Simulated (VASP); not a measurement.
Set up this calculation in VASP 6.6.1, as the native input.

```yaml
Task: single point
Functional: PBE
Potentials_or_basis: VASP PAW PBE potentials, release 64 (Ag, Bi_d, As)
Cutoff: 500 eV
k_mesh: 3 × 3 × 3
Occupations: gaussian, width 0.2 eV
Spin: no spin polarisation
Dipole_correction: no
Further_INCAR_settings: ALGO = Normal; EDIFF = 1e-06; NBANDS = 34
```

The structure of Ag3BiAs lies in POSCAR:

```
Ag3BiAs
1.0
    5.0052784376      0.0000000000      0.0000000000
    0.0000000000      5.0052784376      0.0000000000
    0.0000000000      0.0000000000      5.0052784376
Ag Bi As
3 1 1
Direct
    0.0000000000      0.5000000000      0.5000000000
    0.5000000000      0.0000000000      0.5000000000
    0.5000000000      0.5000000000      0.0000000000
    0.0000000000      0.0000000000      0.0000000000
    0.5000000000      0.5000000000      0.5000000000
```

The cell was generated, and may not be a known phase.

These files were run (other wordings do the same):

INCAR

```
SYSTEM = Ag3BiAs
PREC = Accurate ; ENCUT = 500
EDIFF = 1E-6 ; ISMEAR = 0
SIGMA = 0.2 ; LREAL = .FALSE.
LASPH = .TRUE. ; NELM = 120
ALGO = Normal ; ISIF = 2
LWAVE = .FALSE. ; LCHARG = .TRUE.
GGA = PE ; LELF = .TRUE.
LVHAR = .TRUE. ; NBANDS = 34
GGA_COMPAT = .FALSE.
```

KPOINTS

```
Automatic mesh
0
G
  3 3 3
  0 0 0
```

Potentials or basis: VASP PAW PBE potentials, release 64 (Ag, Bi_d, As).

The run is started by

```bash
$ cat potpaw_PBE.64/Ag/POTCAR potpaw_PBE.64/Bi_d/POTCAR potpaw_PBE.64/As/POTCAR > POTCAR
$ mpirun -np 1 vasp_std > vasp.out
```

Results of the run:

```
Pressure               : 0.1 GPa
Band gap on the k mesh : zero (an odd number of electrons rules out a gap without spin polarisation)
```

Caveat: the k points lie up to 0.42 Å⁻¹ apart, too coarse for converged energies and pressures of a metal; spin-orbit coupling is left out, which moves the levels of the heavy elements.

Run time: 22 s on 1 thread of Intel Xeon 8481C, on a shared host, peak memory 0.24 GiB.
